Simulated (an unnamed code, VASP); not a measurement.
## Two plane-wave programs on C

```
C
1.0
     0.00000    1.79435    1.79435
     1.79435    0.00000    1.79435
     1.79435    1.79435    0.00000
C
2
Direct
  0.50000 0.50000 0.50000
  0.75000 0.75000 0.75000
```

Alike in both runs: functional RPBE; k mesh 12 × 12 × 12; occupations gaussian, width 0.02 eV; no spin polarisation.

The unnamed code relaxed the structure, and its values are those at the end. VASP's run is a single point on that final structure, the one shown.

```csv
,VASP,unnamed code
version,VASP 6.6.1,unnamed code
potentials or method,"VASP PAW PBE potentials, release 64 (C)","scalar-relativistic, plane waves, PAW"
plane-wave cutoff (eV),600,420
valence electrons in the cell,8,8
```

```csv
,VASP,unnamed code,unnamed code less VASP
gap on the k mesh at the Fermi level (eV),4.11,4.12,+0.010
least direct gap on the mesh (eV),5.54,5.55,+0.006
pressure (GPa),-0.3,0.0,+0.26
```

VASP's potentials were made for PBE, not for RPBE.

How long it took:

- unnamed code: 3.4 s of wall time on 2 threads of an AMD EPYC 7R43 (Zen 3), started by `dft run input.yaml --threads 2 --pin off --max-ram 6144MiB --backend cpu --events-out ev --progress --plain --runs-dir out`.

Each time is that of a single run on a host shared with other jobs, which can slow it. The unnamed code's time covers its whole relaxation, of 7 steps. The unnamed code was a development build.
